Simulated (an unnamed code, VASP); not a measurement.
Two plane-wave programs on Bi

The input INCAR:

```
SYSTEM = Bi
PREC = Accurate ; ENCUT = 520
EDIFF = 1E-6 ; ISMEAR = -1
SIGMA = 0.1 ; LREAL = .False.
LASPH = .True. ; NELM = 60
ALGO = Normal ; ISIF = 2
LWAVE = .False. ; LCHARG = .False.
GGA = PS ; NBANDS = 38
```

The input KPOINTS:

```
Automatic mesh
0
Gamma
  12 12 3
  0 0 0
```

POSCAR

```
Bi
1.0
    3.6028526127      0.0000000000      0.0000000000
   -1.8014263064      3.1201618886      0.0000000000
    0.0000000000      0.0000000000     12.0136977919
Bi
4
Direct
    0.0000000000      1.0000000000      0.0000000000
    0.0000000000      1.0000000000      0.5000000000
    0.3333333333      0.6666666667      0.2500000000
    0.6666666667      0.3333333333      0.7500000000
```

Input for the unnamed code:

```yaml
crystal:
  lattice:
    - [3.6028526127, 0.0, 0.0]
    - [-1.8014263064, 3.1201618886, 0.0]
    - [0.0, 0.0, 12.0136977919]
  atoms:
    - { symbol: Bi, position: [0.0, 1.0, 0.0] }
    - { symbol: Bi, position: [0.0, 1.0, 0.5] }
    - { symbol: Bi, position: [0.3333333333, 0.6666666667, 0.25] }
    - { symbol: Bi, position: [0.6666666667, 0.3333333333, 0.75] }
hamiltonian:
  xc: pbesol
  pseudopotentials:
    kind: paw
    paw:
      Bi: "pseudopotentials/Bi.paw"
basis:
  ecutwfc: 420
  fft_grid_basis: typed
kpoints:
  mp_grid: { grid: [12, 12, 3], shift: [0, 0, 0] }
magnetization:
  spin_polarized: false
scf:
  occupations: { method: fermi_dirac, width: 0.1 }
  lower_state_search: "off"
output:
  stress: true
```

Alike in both runs: task single point; functional PBEsol; k mesh 12 × 12 × 3; occupations fermi-dirac, width 0.1 eV; no spin polarisation.

|  | VASP | unnamed code |
| --- | --- | --- |
| version | VASP 6.6.1 | unnamed code |
| potentials or method | VASP PAW PBE potentials, release 64 (Bi_d) | plane waves (420 eV) with PAW, scalar-relativistic |
| plane-wave cutoff (eV) | 520 | 420 |
| valence electrons in the cell | 60 | 60 |

|  | VASP | unnamed code | unnamed code less VASP |
| --- | --- | --- | --- |
| pressure (GPa) | -5.4 | -5.3 | +0.06 |
| traceless stress, the component that is largest in VASP (GPa) | 0.38 | 0.38 | +0.002 |

VASP's potentials were made for PBE, not for PBEsol, and the unnamed code warns of the same on its side. The functional is the same, so the differences come from potentials, cutoffs and numerics.

Spin-orbit coupling is off throughout.

How long it took:

|  | unnamed code | VASP |
| --- | --- | --- |
| wall time | 6.7 s | not given |
| run on | 2 threads | 1 core |
| processor | Arm Neoverse V1 | Intel Xeon 6975P-C (Granite Rapids) |
| launch command | `dft run input.yaml --threads 2 --pin off --max-ram 5120MiB --backend cpu --events-out ev --progress --plain --runs-dir out` | `mpirun -np 1 vasp_std > vasp.out` |

Each time is that of a single run on a host shared with other jobs, which can slow it. A time includes anything else that the run computed. The unnamed code was a development build. These times show the scale of the cost.
